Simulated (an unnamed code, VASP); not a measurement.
One calculation of VOsC4N4, two programs

```
CELL_PARAMETERS angstrom
5.80136 0.00000 0.00000
0.00000 5.80136 0.00000
0.00000 0.00000 5.80136
ATOMIC_POSITIONS crystal
V 0.00000 0.00000 0.00000
Os 0.50000 0.50000 0.50000
C 0.19233 0.19233 0.19233
C 0.19233 0.80767 0.80767
C 0.80767 0.19233 0.80767
C 0.80767 0.80767 0.19233
N 0.31223 0.31223 0.31223
N 0.31223 0.68777 0.68777
N 0.68777 0.31223 0.68777
N 0.68777 0.68777 0.31223
```

Alike in both runs: functional PBE; k mesh 4 × 4 × 4; occupations gaussian, width 0.1 eV; collinear spin.

The unnamed code relaxed the structure, and its values are those at the end. VASP's run is a single point on that final structure, the one shown.

|  | VASP | unnamed code |
| --- | --- | --- |
| version | VASP 6.6.1 | unnamed code |
| potentials or method | VASP PAW PBE potentials, release 64 (V_sv, Os, C, N) | scalar-relativistic, plane waves, PAW |
| plane-wave cutoff (eV) | 520 | 420 |
| valence electrons in the cell | 57 | 65 |

The unnamed code gave:

* gap on the k mesh at the Fermi level (eV): none
* pressure (GPa): -0.2
* rms of the force components (eV/Å): 0.008
* net moment per atom (μB): 0.00

Question: Which values does VASP return?

Answer: gap on the k mesh at the Fermi level (eV): none; pressure (GPa): 0.4; rms of the force components (eV/Å): 0.064; net moment per atom (μB): 0.00.

A gap of «none» marks a metal or a gap that the smearing closes. VASP's potentials hold 57 valence electrons a cell and the unnamed code's 65, so a difference there can come from the potentials and not from the codes. The unnamed code's warnings: seeded moment not kept.

Spin-orbit coupling is off throughout. Noted on VASP's run: the standard files for N, O and F lose accuracy on very short bonds.

Cost of the runs:

|  | unnamed code | VASP |
| --- | --- | --- |
| wall time | 169 s | not given |
| run on | 1 thread | 1 core |
| processor | Intel Xeon Platinum 8175M (Skylake/Cascade Lake) | Intel Xeon 6975P-C (Granite Rapids) |
| launch command | `dft run input.yaml --threads 1 --pin off --max-ram 2560MiB --backend cpu --events-out ev --progress --plain --runs-dir out` | `mpirun -np 1 vasp_std > vasp.out` |

Each time is that of a single run on a shared host, so it is rough. The unnamed code's time covers its whole relaxation, of 6 steps. The unnamed code was a development build. These times show the scale of the cost.
